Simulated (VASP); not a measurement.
## Ni: single point with revPBE

Ni:

```
Ni
1.0
     4.49301    0.00000    0.00000
     0.00000    4.49301    0.00000
     0.00000    0.00000    4.49301
Ni
8
Direct
  0.00000 0.00000 0.00000
  0.50000 0.50000 0.50000
  0.25000 0.00000 0.50000
  0.75000 0.00000 0.50000
  0.50000 0.25000 0.00000
  0.50000 0.75000 0.00000
  0.00000 0.50000 0.25000
  0.00000 0.50000 0.75000
```

* Program: VASP 6.6.1
* Task: single point
* Functional: revPBE
* Potentials or basis: VASP PAW PBE potentials, release 64 (Ni)
* Cutoff: 520 eV
* k mesh: 6 × 6 × 6
* Occupations: fermi-dirac, width 0.1 eV
* Spin: no spin polarisation

```
Pressure               : 0.1 GPa
Band gap on the k mesh : zero (bands 40 and 41 overlap by 0.13 eV)
```

Levels at points of the mesh, in eV from the Fermi level:
| k point | band 38 | band 39 | band 40 | band 41 | band 42 | band 43 | band 44 | band 45 |
| --- | --- | --- | --- | --- | --- | --- | --- | --- |
| (0.00, 0.00, 0.00) | -0.18 | 0.00 | 0.00 | 0.00 | 1.41 | 1.41 | 1.41 | 2.84 |
| (0.50, 0.00, 0.00) | -0.33 | -0.01 | -0.01 | 0.23 | 0.23 | 2.12 | 2.12 | 2.61 |
| (0.50, 0.50, 0.00) | -0.13 | -0.13 | -0.12 | 0.03 | 0.10 | 0.10 | 0.29 | 2.38 |
| (0.50, 0.50, 0.50) | -0.27 | -0.27 | -0.27 | 0.60 | 0.60 | 0.60 | 0.60 | 0.60 |

Run time: 2 min on 1 thread of Intel Xeon 8481C, with other jobs on the host, peak memory 0.23 GiB.

Caveat: the PAW data sets were made with another functional, which shifts forces and pressure a little; the run has no spin polarisation. Spin polarisation is off, so any magnetic state and its effect on volume and gap are missing.
